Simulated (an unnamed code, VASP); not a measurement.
**Hf2ClO4: VASP beside the unnamed code**

File INCAR:

```
PREC = Accurate ; ENCUT = 520
EDIFF = 1E-6 ; ISMEAR = 0
SIGMA = 0.05 ; LREAL = F
LASPH = T ; NELM = 200
ALGO = Normal ; ISIF = 2
LWAVE = F ; LCHARG = T
ISPIN = 2 ; MAGMOM = 0 0 0 0 0 0 1
LORBIT = 11 ; LMAXMIX = 4
LDIPOL = T ; IDIPOL = 3
DIPOL = 0.5 0.5 0.318 ; GGA = PE
IVDW = 12 ; LELF = T
LVHAR = T ; LVACPOTAV = T
NBANDS = 38 ; GGA_COMPAT = F
NELMDL = -8
```

KPOINTS

```
regular mesh
0
Gamma
  9 9 1
```

The input POSCAR:

```
Hf2ClO4
1.0
    3.5874453701      0.0000000000      0.0000000000
   -1.7937226850      3.1068188252      0.0000000000
    0.0000000000      0.0000000000     21.4612281329
O Hf Cl
4 2 1
Direct
    0.0000000000      0.0000000000      0.1863826234
    0.3333333333      0.6666666667      0.2546251504
    0.6666666667      0.3333333333      0.3182215794
    0.0000000000      0.0000000000      0.3895969085
    0.6666666667      0.3333333333      0.2205038869
    0.3333333333      0.6666666667      0.3527665830
    0.1666666667      0.3333333333      0.5060860481
```

Input for the unnamed code:

```yaml
crystal:
  lattice:
    - [3.5874453701, 0.0, 0.0]
    - [-1.793722685, 3.1068188252, 0.0]
    - [0.0, 0.0, 21.4612281329]
  atoms:
    - { symbol: O, position: [0.0, 0.0, 0.1863826234] }
    - { symbol: Hf, position: [0.6666666667, 0.3333333333, 0.2205038869] }
    - { symbol: O, position: [0.3333333333, 0.6666666667, 0.2546251504] }
    - { symbol: O, position: [0.6666666667, 0.3333333333, 0.3182215794] }
    - { symbol: Hf, position: [0.3333333333, 0.6666666667, 0.352766583] }
    - { symbol: O, position: [0.0, 0.0, 0.3895969085] }
    - { symbol: Cl, position: [0.1666666667, 0.3333333333, 0.5060860481], spin: 1.0 }
basis:
  ecutwfc: 420
kpoints:
  mp_grid: { grid: [9, 9, 1] }
hamiltonian:
  xc: pbe
  pseudopotentials: { kind: paw, paw: { folder: soft_1 } }
  dispersion: d3bj
scf:
  occupations: { method: gaussian, width: 0.05 }
output:
  forces: true
  eigenvalues: true
  populations: true
magnetization:
  spin_polarized: true
efield:
  axis: 3
  dipole_correction: true
  ramp_width: 0.04
```

Alike in both runs: task single point; functional PBE; dispersion D3(BJ); k mesh 9 × 9 × 1; occupations gaussian, width 0.05 eV; collinear spin.

|  | VASP | unnamed code |
| --- | --- | --- |
| version | VASP 6.6.1 | unnamed code |
| potentials or method | VASP PAW PBE potentials, release 64 (O, Hf_pv, Cl) | scalar-relativistic, plane waves, PAW |
| plane-wave cutoff (eV) | 520 | 420 |
| valence electrons in the cell | 51 | 83 |

VASP gave:

* gap on the k mesh at the Fermi level (eV): none
* rms of the force components (eV/Å): 0.282
* net moment per atom (μB): 0.14
* size of the moment on the site where the two differ most (μB): 0.66
* work function, face that differs most (eV): 7.66

Task: What did the unnamed code give for the same quantities?

Result: gap on the k mesh at the Fermi level (eV): none; rms of the force components (eV/Å): 0.291; net moment per atom (μB): 0.14; size of the moment on the site where the two differ most (μB): 0.73; work function, face that differs most (eV): 7.69.

Site moments also hang on the region over which each program counts them. A gap of «none» marks a metal or a gap that the smearing closes. VASP's potentials hold 51 valence electrons a cell and the unnamed code's 83, so a difference there can come from the potentials and not from the codes. The unnamed code's warnings: stability check not made.

Spin-orbit coupling is off throughout.

Time and hardware:

|  | VASP | unnamed code |
| --- | --- | --- |
| wall time | not given | 115 s |
| run on | 1 core | 1 thread |
| processor | Intel Xeon Platinum 8488C (Sapphire Rapids) | Arm Neoverse V2 |
| launch command | `mpirun -np 1 vasp_std > vasp.out` | `dft run input.yaml --threads 1 --pin off --max-ram 3072MiB --backend cpu --events-out ev --progress --plain --runs-dir out` |

Each run was timed once on a shared host, so it is rough. A run may also have computed things that aren't shown. The unnamed code was a development build. These times show the scale of the cost.
